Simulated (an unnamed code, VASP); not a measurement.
## Mg2O5: VASP beside the unnamed code

```xyz
14
Lattice="2.9364 0.0000 0.0000 0.0000 2.9364 0.0000 0.0000 0.0000 20.9059" Properties=species:S:1:pos:R:3 pbc="T T T"
Mg    0.0000    0.0000    0.1618
Mg    0.0000    0.0000    4.4845
Mg    1.4682    1.4682    2.3075
Mg    1.4682    1.4682    6.6345
O     0.0000    0.0000   14.0106
O     0.0000    0.0000   15.2276
O     1.4682    1.4682   16.3147
O     1.4682    1.4682   17.5358
O     1.4682    1.4682    9.8340
O     1.4682    1.4682   11.0544
O     0.0000    0.0000    2.3177
O     0.0000    0.0000    6.6435
O     1.4682    1.4682   21.0452
O     1.4682    1.4682    4.4695
```

Alike in both runs: functional PBE; k mesh 10 × 10 × 2; occupations gaussian, width 0.1 eV; no spin polarisation.

The unnamed code relaxed the structure, and its values are those at the end. VASP's run is a single point on that final structure, the one shown.

|  | VASP | unnamed code |
| --- | --- | --- |
| version | VASP 6.6.1 | unnamed code |
| potentials or method | VASP PAW PBE potentials, release 64 (Mg, O) | scalar-relativistic, plane waves, PAW |
| plane-wave cutoff (eV) | 520 | 420 |
| valence electrons in the cell | 68 | 100 |

The unnamed code gave:

- gap on the k mesh at the Fermi level (eV): none
- pressure (GPa): 0.0
- rms of the force components (eV/Å): 0.001

Question: What did VASP give for the same quantities?

Answer: gap on the k mesh at the Fermi level (eV): none; pressure (GPa): 0.8; rms of the force components (eV/Å): 0.435.

A gap of «none» marks a metal or a gap that the smearing closes. With one functional, cell and mesh, what is left measures potentials, basis and numerics. VASP's potentials hold 68 valence electrons a cell and the unnamed code's 100, so a difference there can come from the potentials and not from the codes.

Noted on VASP's run: the standard files for N, O and F lose accuracy on very short bonds.

Cost of the runs:

- unnamed code: 159 s of wall time on 1 thread of an Arm Neoverse V2, started by `dft run input.yaml --threads 1 --pin off --max-ram 2560MiB --backend cpu --events-out ev --progress --plain --runs-dir out`.

Each run was timed once on a host shared with other jobs, which can slow it. The unnamed code's time covers its whole relaxation, of 2 steps. The unnamed code was a development build.
